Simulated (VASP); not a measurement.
# PbH4 (Pb(H)4) in VASP: single point with PBE

Aim: the single point of PbH4 (Pb(H)4) with PBE.

Program: VASP 6.6.1. These are calculated values, not measurements. Logs are shortened: lines on timing, memory, paths and dates and some standing lists are left out, and cuts for length are marked.

### Step 1. The cell of the first run

The cell holds a molecule in a box, 5 atoms: a = 11.890 Å, b = 11.080 Å, c = 11.890 Å, α = 90.00°, β = 90.00°, γ = 90.00°.

### Step 2. Single point, PBE

INCAR

```
SYSTEM = H4Pb
ALGO = Normal
EDIFF = 1E-6
ENCUT = 520
GGA = PE
ISIF = 2
ISMEAR = 0
LASPH = .True.
LCHARG = .False.
LREAL = .False.
LWAVE = .False.
NBANDS = 17
NELM = 60
PREC = Accurate
SIGMA = 0.01
```

KPOINTS

```
k-points
0
Gamma
  1 1 1
  0 0 0
```

POSCAR

```
H4Pb
1.0
   11.8900000000      0.0000000000      0.0000000000
    0.0000000000     11.0800000000      0.0000000000
    0.0000000000      0.0000000000     11.8900000000
Pb H
1 4
Direct
    0.4981816700      0.4984359200      0.5000336400
    0.4963927700      0.4061371800      0.6215979800
    0.4963927700      0.4061371800      0.3784693000
    0.6214735100      0.5880315900      0.5000336400
    0.3784693000      0.5934566800      0.5000336400
```

Potentials or basis: VASP PAW PBE potentials, release 64 (Pb_d, H).

Launch:

```
> cat potpaw_PBE.64/Pb_d/POTCAR potpaw_PBE.64/H/POTCAR > POTCAR
> mpirun -np 1 vasp_gam > vasp.out
```

OUTCAR:

```text
SYSTEM = H4Pb
   EDIFF = 1E-6
   ENCUT = 520
   GGA = PE
   ISIF = 2
   ISMEAR = 0
   LASPH = .True.
   LREAL = .False.
   NELM = 60
   PREC = Accurate

 ion  position               nearest neighbor table
   1  0.498  0.498  0.500-   5 1.77   4 1.77   2 1.77   3 1.77
   2  0.496  0.406  0.622-   1 1.77
   3  0.496  0.406  0.378-   1 1.77
   4  0.621  0.588  0.500-   1 1.77
   5  0.378  0.593  0.500-   1 1.77

  LATTYP: Found a simple tetragonal cell.
 ALAT       =    11.8900000000
 C/A-ratio  =     0.9318755257

  Lattice vectors:

 A1 = ( -11.8900000000,   0.0000000000,   0.0000000000)
 A2 = (   0.0000000000,   0.0000000000,  11.8900000000)
 A3 = (   0.0000000000,  11.0800000000,   0.0000000000)

Analysis of symmetry for initial positions (statically):
=====================================================================
 Subroutine PRICEL returns:
 Original cell was already a primitive cell.

 Routine SETGRP: Setting up the symmetry group for a
 simple tetragonal supercell.

 Subroutine GETGRP returns: Found  2 space group operations
 (whereof  1 operations were pure point group operations)
 out of a pool of 16 trial point group operations.

The static configuration has the point symmetry C_1 .
 The point group associated with its full space group is C_1h.

Analysis of symmetry for dynamics (positions and initial velocities):
=====================================================================
 Subroutine PRICEL returns:
 Original cell was already a primitive cell.

 Routine SETGRP: Setting up the symmetry group for a
 simple tetragonal supercell.

 Subroutine GETGRP returns: Found  2 space group operations
 (whereof  1 operations were pure point group operations)
 out of a pool of 16 trial point group operations.

The dynamic configuration has the point symmetry C_1 .
 The point group associated with its full space group is C_1h.

 Subroutine INISYM returns: Found  2 space group operations
 (whereof  1 operations are pure point group operations),
 and found     1 'primitive' translations

----------------------------------------------------------------------------------------

                                     Primitive cell

  volume of cell :    1566.4029

  direct lattice vectors                    reciprocal lattice vectors
    11.890000000  0.000000000  0.000000000     0.084104289  0.000000000  0.000000000
     0.000000000 11.080000000  0.000000000     0.000000000  0.090252708  0.000000000
     0.000000000  0.000000000 11.890000000     0.000000000  0.000000000  0.084104289

  length of vectors
    11.890000000 11.080000000 11.890000000     0.084104289  0.090252708  0.084104289

  position of ions in fractional coordinates (direct lattice)
     0.498181670  0.498435920  0.500033640
     0.496392770  0.406137180  0.621597980
     0.496392770  0.406137180  0.378469300
     0.621473510  0.588031590  0.500033640
     0.378469300  0.593456680  0.500033640

  ion indices of the primitive-cell ions
   primitive index   ion index
                 1           1
                 2           2
                 3           3
                 4           4
                 5           5

----------------------------------------------------------------------------------------

 KPOINTS: k-points

Automatic generation of k-mesh.
 Grid dimensions read from file:
 generate k-points for:    1    1    1

 Generating k-lattice:

  Cartesian coordinates                     Fractional coordinates (reciprocal lattice)
     0.084104289  0.000000000  0.000000000     1.000000000  0.000000000  0.000000000
     0.000000000  0.090252708  0.000000000     0.000000000  1.000000000  0.000000000
     0.000000000  0.000000000  0.084104289     0.000000000  0.000000000  1.000000000

  Length of vectors
     0.084104289  0.090252708  0.084104289

  Shift w.r.t. Gamma in fractional coordinates (k-lattice)
     0.000000000  0.000000000  0.000000000

 Subroutine IBZKPT returns following result:
 ===========================================

 Found      1 irreducible k-points:

 Following reciprocal coordinates:
            Coordinates               Weight
  0.000000  0.000000  0.000000      1.000000
   k-points           NKPTS =      1   k-points in BZ     NKDIM =      1   number of bands    NBANDS=     17
   number of dos      NEDOS =    301   number of ions     NIONS =      5
   total plane-waves  NPLWV = 680400
   dimension x,y,z NGX =    90 NGY =   84 NGZ =   90
   dimension x,y,z NGXF=   180 NGYF=  168 NGZF=  180
   ions per type =               1   4
   NGX,Y,Z   is equivalent  to a cutoff of  12.58, 12.60, 12.58 a.u.
   NGXF,Y,Z  is equivalent  to a cutoff of  25.17, 25.21, 25.17 a.u.
 SYSTEM =  H4Pb
   PREC   = accura    normal or accurate (medium, high low for compatibility)
   ISTART =      0    job   : 0-new  1-cont  2-samecut
   ICHARG =      2    charge: 1-file 2-atom 10-const
   ISPIN  =      1    spin polarized calculation?
   LNONCOLLINEAR =      F non collinear calculations
   LSORBIT =      F    spin-orbit coupling
   LASPH  =      T    aspherical Exc in radial PAW
   ENCUT  =  520.0 eV  38.22 Ry    6.18 a.u.  22.11 20.60 22.11*2*pi/ulx,y,z
   NELM   =     60;   NELMIN=  2; NELMDL= -5     # of ELM steps
   EDIFF  = 0.1E-05   stopping-criterion for ELM
   LREAL  =      F    real-space projection
   EDIFFG = 0.1E-04   stopping-criterion for IOM
   NSW    =      0    number of steps for IOM
   IBRION =     -1    ionic relax: 0-MD 1-quasi-New 2-CG
   NFREE  =      0    steps in history (QN), initial steepest desc. (CG)
   ISIF   =      2    stress and relaxation
   ISYM   =      2    0-nonsym 1-usesym 2-fastsym
   POTIM  = 0.5000    time-step for ionic-motion
   TEBEG  =    0.0;   TEEND  =   0.0 temperature during run
   PSTRESS=    0.0 pullay stress
   NELECT =      18.0000    total number of electrons
   NUPDOWN=      -1.0000    fix difference up-down
   EMIN   =  10.00;   EMAX   =-10.00  energy-range for DOS
   EFERMI =   0.00;   METHOD = LEGACY
   ISMEAR =     0;   SIGMA  =   0.01  broadening in eV -4-tet -1-fermi 0-gaus
   EFERMI_NEDOS =   21; number of points for ismear=-14 and -15
   IALGO  =     38    algorithm
   IMIX   =      4    mixing-type and parameters
     AMIX     =   0.40;   BMIX     =  1.00
     AMIX_MAG =   1.60;   BMIX_MAG =  1.00
  volume/ion in A,a.u.               =     313.28      2114.12
  Fermi-wavevector in a.u.,A,eV,Ry     =   0.369429  0.698120  1.856895  0.136478
  Thomas-Fermi vector in A             =   1.296043
   LORBIT       =      0    0 simple, 1 ext, 2 COOP (PROOUT), +10 PAW based schemes
   GGA     = PE    functional components
   LHFCALC =     F    Hartree Fock is set to
   AEXX    =    0.0000 exact exchange contribution
   IVDW    =     0    specifies the selected vdW correction
   LEPSILON=     F    determine dielectric tensor
   LRPA    =     F    only Hartree local field effects (RPA)
 non-spin polarized calculation
 Gauss-broadening in eV      SIGMA  =   0.01
  energy-cutoff  :      520.00
  volume of cell :     1566.40
 maximum number of plane-waves:     21087
 NGX is ok and might be reduce to    90
   NGX = 45   NGY = 41   NGZ = 45

 number of electron      18.0000000 magnetization

 Free energy of the ion-electron system (eV)
  ---------------------------------------------------
  ext. energy  EPLUGINS =         0.00000000
  ---------------------------------------------------
  free energy    TOTEN  =       -14.61016410 eV

  energy without entropy =      -14.61016410  energy(sigma->0) =      -14.61016410

 E-fermi :  -7.3984     XC(G=0):  -0.7814

 val. band max:       -7.4460791414   @ k =   0.0000   0.0000   0.0000
 cond. band min:      -1.5012128169   @ k =   0.0000   0.0000   0.0000
 fundamental gap:      5.9448663245
 Fermi energy:        -7.3983744488

 k-point     1 :       0.0000    0.0000    0.0000
  band No.  band energies     occupation
      1     -21.0354      2.00000
      2     -21.0350      2.00000
      3     -21.0349      2.00000
      4     -20.8218      2.00000
      5     -20.8216      2.00000
      6     -13.7010      2.00000
[... 9 lines left out ...]
     16       0.8919      0.00000
     17       0.8920      0.00000

------------------------ aborting loop because EDIFF is reached ----------------------------------------

  FORCE on cell =-STRESS in cart. coord.  units (eV):
  Direction    XX          YY          ZZ          XY          YZ          ZX
  --------------------------------------------------------------------------------------
  -------------------------------------------------------------------------------------
  Total       -0.1592966     -0.1703843     -0.1680944     -0.0002545      0.0000000      0.0000000
  in kB       -0.1629347     -0.1742756     -0.1719334     -0.0002603      0.0000000      0.0000000
  external PRESSURE =      -0.1697146 kB  Pullay stress =       0.0000000 kB

 VOLUME and BASIS-vectors are now :
 -----------------------------------------------------------------------------
  energy-cutoff  :      520.00
  volume of cell :     1566.40
      direct lattice vectors                 reciprocal lattice vectors
    11.890000000  0.000000000  0.000000000     0.084104289  0.000000000  0.000000000
     0.000000000 11.080000000  0.000000000     0.000000000  0.090252708  0.000000000
     0.000000000  0.000000000 11.890000000     0.000000000  0.000000000  0.084104289

 POSITION                                       TOTAL-FORCE (eV/Angst)
 -----------------------------------------------------------------------------------
      5.92338      5.52267      5.94540        -0.000086     -0.003182      0.000000
      5.90211      4.50000      7.39080         0.000627      0.028332     -0.038276
      5.90211      4.50000      4.50000         0.000627      0.028332      0.038276
      7.38932      6.51539      5.94540        -0.035535     -0.026023      0.000000
      4.50000      6.57550      5.94540         0.034366     -0.027459      0.000000
 -----------------------------------------------------------------------------------
    total drift:                                0.000077     -0.000087     -0.000003

  FREE ENERGIE OF THE ION-ELECTRON SYSTEM (eV)
  ---------------------------------------------------
  free  energy   TOTEN  =       -14.6101641026 eV

  energy  without entropy=      -14.6101641026  energy(sigma->0) =      -14.61016410
```

Run time: 71 s. Hardware: 1 thread of Intel Xeon 6975P-C (Granite Rapids), shared host; peak memory 1.1 GiB.

Results:

```yaml
Free_energy: -14.6102 eV
Largest_force: 0.048 eV/Å
Gap_between_the_frontier_levels: 5.94 eV
```

Forces on the atoms (eV/Å):
```
Pb   0.000 -0.003  0.000
H    0.001  0.028 -0.038
H    0.001  0.028  0.038
H   -0.036 -0.026  0.000
H    0.034 -0.027  0.000
```

Levels at points of the mesh, in eV from the valence-band top:
```csv
k point,band 5,band 6,band 7,band 8,band 9,band 10,band 11,band 12,band 13,band 14
"(0.00, 0.00, 0.00)",-13.38,-6.25,0.00,0.00,0.00,5.94,7.49,7.56,7.56,7.68
```

Caveat: spin-orbit coupling is left out, which moves the levels of the heavy elements.
